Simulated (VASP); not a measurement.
Re2Te:

```
Re Te
1.0
     2.98669    0.00000    0.00000
     0.00000    7.67718    0.00000
     0.00000    0.00000    4.47646
Re Te
4 2
Direct
  0.23527 0.33765 0.00000
  0.76473 0.66235 0.00000
  0.73527 0.16235 0.50000
  0.26473 0.83765 0.50000
  0.00000 0.00000 0.00000
  0.50000 0.50000 0.50000
```

```yaml
Program: VASP 6.6.1
Task: relaxation of cell and atoms
Functional: PBE
Potentials_or_basis: VASP PAW PBE potentials, release 64 (Re, Te)
Cutoff: 600 eV
k_mesh: 6 × 2 × 4
Occupations: gaussian, width 0.1 eV
Spin: no spin polarisation
```

At the start: pressure 0.3 GPa; volume 17.11 Å³/atom.

Question: Where does the relaxation end?

Answer: Over 7 steps the energy falls by 5.0 meV/atom and the volume is 17.18 Å³/atom (+0.4 %); space group Pnnm (No. 58, to 0.1 Å) before and after.

The path:
```tsv
step	energy change (eV)	largest force (eV/Å)	pressure (GPa)	volume (Å³)
1	0.0000	0.1024	0.28	102.64
2	-0.0250	0.1473	0.26	103.05
3	-0.0271	0.1214	0.21	102.97
4	-0.0287	0.0605	-0.58	103.31
5	-0.0287	0.0587	-0.60	103.32
6	-0.0298	0.0343	-0.28	103.17
7	-0.0301	0.0282	-0.04	103.07
```

Final structure:
```yaml
crystal:
  lattice:
    - [3.03655, 0.00000, 0.00000]
    - [0.00000, 7.65384, 0.00000]
    - [0.00000, 0.00000, 4.43477]
  atoms:
    - { symbol: Re, position: [0.23700, 0.33585, 0.00000] }
    - { symbol: Re, position: [0.76300, 0.66415, 0.00000] }
    - { symbol: Re, position: [0.73700, 0.16415, 0.50000] }
    - { symbol: Re, position: [0.26300, 0.83585, 0.50000] }
    - { symbol: Te, position: [0.00000, 0.00000, 0.00000] }
    - { symbol: Te, position: [0.50000, 0.50000, 0.50000] }
```

Caveat: the k points lie up to 0.41 Å⁻¹ apart in the final cell, too coarse for converged energies and pressures of a metal; the highest band is partly filled, so the run has too few bands.

The PBE cell relaxation behind this (6 atoms in its input) needed 11 min (wall time) on one MPI rank of Intel Xeon Platinum 8175M (Skylake/Cascade Lake). Command: `mpirun -np 1 vasp_std > vasp.out`. The host was shared with other jobs.
